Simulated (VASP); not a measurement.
# ZnSe (R3m) in VASP: a series of runs

ZnSe is run at these levels: PBEsol; tasks: single point, relaxation of the atoms.

All numbers are computed with VASP 6.6.1; they aren't measurements. Logs are shortened: lines on timing, memory, paths and dates and some standing lists are left out, and cuts for length are marked.

## 1. The cell of the first run

Symmetry: R3m, No. 160, trigonal system. Conventional cell: a = 3.964 Å, b = 3.964 Å, c = 9.952 Å, α = 90.00°, β = 90.00°, γ = 120.00°. Zn (site symmetry 3m) has 4 Se at 2.44 to 2.46 Å within 3.2 Å. Se (site symmetry 3m) has 4 Zn at 2.44 to 2.46 Å within 3.2 Å.

## 2. Single point, PBEsol (strained cell)

INCAR

```
ALGO = Normal
EDIFF = 1E-6
ENCUT = 500
GGA = PS
GGA_COMPAT = False
ISIF = 2
ISMEAR = 0
LASPH = True
LCHARG = True
LELF = True
LREAL = False
LVHAR = True
LWAVE = False
NBANDS = 16
NELM = 120
PREC = Accurate
SIGMA = 0.02
```

KPOINTS

```
k-points
0
Gamma
  9 9 9
```

POSCAR

```
ZnSe
1.0
    0.0464879876      2.8496861263      2.8496861263
    2.8496861263      0.0464879876      2.8496861263
    2.8496861263      2.8496861263      0.0464879876
Zn Se
1 1
Direct
    0.0013770166      0.0013770166      0.0013770166
    0.2486229834      0.2486229834      0.2486229834
```

Potentials or basis: VASP PAW PBE potentials, release 64 (Zn, Se).

Launch:

```
$ cat potpaw_PBE.64/Zn/POTCAR potpaw_PBE.64/Se/POTCAR > POTCAR
$ mpirun -np 1 vasp_std > vasp.out
```

OUTCAR:

```text
EDIFF = 1E-6
   ENCUT = 500
   GGA = PS
   ISIF = 2
   ISMEAR = 0
   LASPH = True
   LREAL = False
   NELM = 120
   PREC = Accurate

 ion  position               nearest neighbor table
   1  0.001  0.001  0.001-   2 2.44   2 2.44   2 2.44   2 2.46
   2  0.249  0.249  0.249-   1 2.44   1 2.44   1 2.44   1 2.46

  LATTYP: Found a trigonal (rhomboedric) cell.
 ALAT       =     4.0303328857
 COS(alpha) =     0.5162446781

  Lattice vectors:

 A1 = (   0.0464879876,   2.8496861263,   2.8496861263)
 A2 = (   2.8496861263,   0.0464879876,   2.8496861263)
 A3 = (   2.8496861263,   2.8496861263,   0.0464879876)

Analysis of symmetry for initial positions (statically):
=====================================================================
 Subroutine PRICEL returns:
 Original cell was already a primitive cell.

 Routine SETGRP: Setting up the symmetry group for a
 trigonal (rhombohedral) supercell.

 Subroutine GETGRP returns: Found  6 space group operations
 (whereof  6 operations were pure point group operations)
 out of a pool of 12 trial point group operations.

The static configuration has the point symmetry C_3v.

Analysis of symmetry for dynamics (positions and initial velocities):
=====================================================================
 Subroutine PRICEL returns:
 Original cell was already a primitive cell.

 Routine SETGRP: Setting up the symmetry group for a
 trigonal (rhombohedral) supercell.

 Subroutine GETGRP returns: Found  6 space group operations
 (whereof  6 operations were pure point group operations)
 out of a pool of 12 trial point group operations.

The dynamic configuration has the point symmetry C_3v.

 Subroutine INISYM returns: Found  6 space group operations
 (whereof  6 operations are pure point group operations),
 and found     1 'primitive' translations

----------------------------------------------------------------------------------------

                                     Primitive cell

  volume of cell :      45.1505

  direct lattice vectors                    reciprocal lattice vectors
     0.046487988  2.849686126  2.849686126    -0.179810817  0.176924580  0.176924580
     2.849686126  0.046487988  2.849686126     0.176924580 -0.179810817  0.176924580
     2.849686126  2.849686126  0.046487988     0.176924580  0.176924580 -0.179810817

  length of vectors
     4.030332886  4.030332886  4.030332886     0.308117744  0.308117744  0.308117744

[... 75 lines left out ...]
   LNONCOLLINEAR =      F non collinear calculations
   LSORBIT =      F    spin-orbit coupling
   LASPH  =      T    aspherical Exc in radial PAW
   ENCUT  =  500.0 eV  36.75 Ry    6.06 a.u.   7.35  7.35  7.35*2*pi/ulx,y,z
   NELM   =    120;   NELMIN=  2; NELMDL= -5     # of ELM steps
   EDIFF  = 0.1E-05   stopping-criterion for ELM
   LREAL  =      F    real-space projection
   EDIFFG = 0.1E-04   stopping-criterion for IOM
   NSW    =      0    number of steps for IOM
   IBRION =     -1    ionic relax: 0-MD 1-quasi-New 2-CG
   NFREE  =      0    steps in history (QN), initial steepest desc. (CG)
   ISIF   =      2    stress and relaxation
   ISYM   =      2    0-nonsym 1-usesym 2-fastsym
   POTIM  = 0.5000    time-step for ionic-motion
   TEBEG  =    0.0;   TEEND  =   0.0 temperature during run
   PSTRESS=    0.0 pullay stress
   NELECT =      18.0000    total number of electrons
   NUPDOWN=      -1.0000    fix difference up-down
   EMIN   =  10.00;   EMAX   =-10.00  energy-range for DOS
   EFERMI =   0.00;   METHOD = LEGACY
   ISMEAR =     0;   SIGMA  =   0.02  broadening in eV -4-tet -1-fermi 0-gaus
   EFERMI_NEDOS =   21; number of points for ismear=-14 and -15
   IALGO  =     38    algorithm
   IMIX   =      4    mixing-type and parameters
     AMIX     =   0.40;   BMIX     =  1.00
     AMIX_MAG =   1.60;   BMIX_MAG =  1.00
  volume/ion in A,a.u.               =      22.58       152.35
  Fermi-wavevector in a.u.,A,eV,Ry     =   1.204883  2.276898 19.752155  1.451742
  Thomas-Fermi vector in A             =   2.340595
   LORBIT       =      0    0 simple, 1 ext, 2 COOP (PROOUT), +10 PAW based schemes
   GGA     = PS    functional components
   LHFCALC =     F    Hartree Fock is set to
   AEXX    =    0.0000 exact exchange contribution
   IVDW    =     0    specifies the selected vdW correction
   LEPSILON=     F    determine dielectric tensor
   LRPA    =     F    only Hartree local field effects (RPA)
 non-spin polarized calculation
 Gauss-broadening in eV      SIGMA  =   0.02
  energy-cutoff  :      500.00
  volume of cell :       45.15
 maximum number of plane-waves:      1171
 NGX is ok and might be reduce to    30
   NGX = 15   NGY = 15   NGZ = 15

 number of electron      17.9999996 magnetization

 Free energy of the ion-electron system (eV)
  ---------------------------------------------------
  ext. energy  EPLUGINS =         0.00000000
  ---------------------------------------------------
  free energy    TOTEN  =        -6.76888553 eV

  energy without entropy =       -6.76888553  energy(sigma->0) =       -6.76888553

 E-fermi :   1.6928     XC(G=0):  -9.5635

 val. band max:        1.6069956034   @ k =   0.0000   0.0000   0.0000
 cond. band min:       2.7498695615   @ k =   0.0000   0.0000   0.0000
 fundamental gap:      1.1428739581
 Fermi energy:         1.6928211024

 k-point     1 :       0.0000    0.0000    0.0000
  band No.  band energies     occupation
      1     -11.7802      2.00000
      2      -5.0360      2.00000
      3      -5.0242      2.00000
      4      -5.0242      2.00000
      5      -4.6500      2.00000
      6      -4.6500      2.00000
[... 433 lines left out ...]
      3      -4.7827      2.00000
      4      -4.7764      2.00000
      5      -4.6014      2.00000
      6      -4.5146      2.00000
[... 8 lines left out ...]
     15      15.3405      0.00000
     16      16.2283      0.00000

 [... further k-points ...]
[... 5 lines left out ...]
  --------------------------------------------------------------------------------------
  -------------------------------------------------------------------------------------
  Total       -0.1122211     -0.1122211     -0.1122211     -0.1846813     -0.1846813     -0.1846813
  in kB       -3.9821928     -3.9821928     -3.9821928     -6.5534628     -6.5534628     -6.5534628
  external PRESSURE =      -3.9821928 kB  Pullay stress =       0.0000000 kB

 VOLUME and BASIS-vectors are now :
 -----------------------------------------------------------------------------
  energy-cutoff  :      500.00
  volume of cell :       45.15
      direct lattice vectors                 reciprocal lattice vectors
     0.046487988  2.849686126  2.849686126    -0.179810817  0.176924580  0.176924580
     2.849686126  0.046487988  2.849686126     0.176924580 -0.179810817  0.176924580
     2.849686126  2.849686126  0.046487988     0.176924580  0.176924580 -0.179810817

 POSITION                                       TOTAL-FORCE (eV/Angst)
 -----------------------------------------------------------------------------------
      0.00791      0.00791      0.00791        -0.000774     -0.000774     -0.000774
      1.42855      1.42855      1.42855         0.000774      0.000774      0.000774
 -----------------------------------------------------------------------------------
    total drift:                               -0.000691     -0.000691     -0.000691

  FREE ENERGIE OF THE ION-ELECTRON SYSTEM (eV)
  ---------------------------------------------------
  free  energy   TOTEN  =        -6.7688855333 eV

  energy  without entropy=       -6.7688855333  energy(sigma->0) =       -6.76888553
```

OSZICAR:

```text
N       E                     dE             d eps       ncg     rms          rms(c)
DAV:   1     0.847686713287E+02    0.84769E+02   -0.86393E+03  2720   0.127E+03
DAV:   2    -0.173815268084E+01   -0.86507E+02   -0.81124E+02  3056   0.245E+02
DAV:   3    -0.703175030660E+01   -0.52936E+01   -0.52726E+01  3320   0.599E+01
DAV:   4    -0.707391424290E+01   -0.42164E-01   -0.42160E-01  3384   0.573E+00
DAV:   5    -0.707410872616E+01   -0.19448E-03   -0.19448E-03  3336   0.353E-01    0.473E+00
DAV:   6    -0.679093891423E+01    0.28317E+00   -0.62760E-01  3640   0.272E+01    0.368E+00
DAV:   7    -0.677166835424E+01    0.19271E-01   -0.16566E-01  3232   0.382E+00    0.160E+00
DAV:   8    -0.676903766198E+01    0.26307E-02   -0.39963E-03  3632   0.665E-01    0.424E-01
DAV:   9    -0.676883963475E+01    0.19803E-03   -0.84224E-04  3192   0.297E-01    0.646E-02
DAV:  10    -0.676889716071E+01   -0.57526E-04   -0.20522E-04  3488   0.169E-01    0.220E-02
DAV:  11    -0.676888516393E+01    0.11997E-04   -0.36716E-05  3648   0.835E-02    0.371E-03
DAV:  12    -0.676888553328E+01   -0.36935E-06   -0.56095E-06  3464   0.159E-02
   1 F= -.67688855E+01 E0= -.67688855E+01  d E =-.311319E-12
```

Wall time 82 s (1 thread of Intel Xeon 8259CL, shared host); peak memory 0.21 GiB.

Results:

```
Free energy            : -6.7689 eV
Pressure               : -0.4 GPa
Band gap on the k mesh : 1.14 eV
```

Caveat: the cell differs from its parent crystal (strained cell); the PAW data sets were made with another functional, which shifts forces and pressure a little.

## 3. Single point, PBEsol

INCAR

```
SYSTEM = ZnSe
  PREC = Accurate
  ENCUT = 500
  EDIFF = 1E-6
  ISMEAR = 0
  SIGMA = 0.01
  LREAL = .False.
  LASPH = .True.
  NELM = 120
  ALGO = Normal
  ISIF = 2
  LWAVE = .False.
  LCHARG = .False.
  GGA = PS
  NBANDS = 16
  GGA_COMPAT = .False.
```

KPOINTS

```
regular mesh
0
Gamma
  9 9 9
  0 0 0
```

POSCAR is that of step 2.

Potentials or basis: VASP PAW PBE potentials, release 64 (Zn, Se).

Launch:

```
$ cat potpaw_PBE.64/Zn/POTCAR potpaw_PBE.64/Se/POTCAR > POTCAR
$ mpirun -np 1 vasp_std > vasp.out
```

Run time: 85 s. Hardware: 1 thread of Intel Xeon 8259CL, shared host; peak memory 0.21 GiB.

Results (log left out):

* Free energy: -6.7689 eV
* Pressure: -0.4 GPa
* Band gap on the k mesh: 1.14 eV

Stress tensor (GPa, compression positive):
```
-0.40 -0.66 -0.66
-0.66 -0.40 -0.66
-0.66 -0.66 -0.40
```

Levels at points of the mesh, in eV from the valence-band top:
```csv
k point,band 5,band 6,band 7,band 8,band 9,band 10,band 11,band 12,band 13,band 14
"(0.00, 0.00, 0.00)",-6.26,-6.26,-0.15,0.00,0.00,1.14,5.50,5.78,5.78,9.73
```

Caveat: the PAW data sets were made with another functional, which shifts forces and pressure a little.

(Part 1 of 2 ends here.)
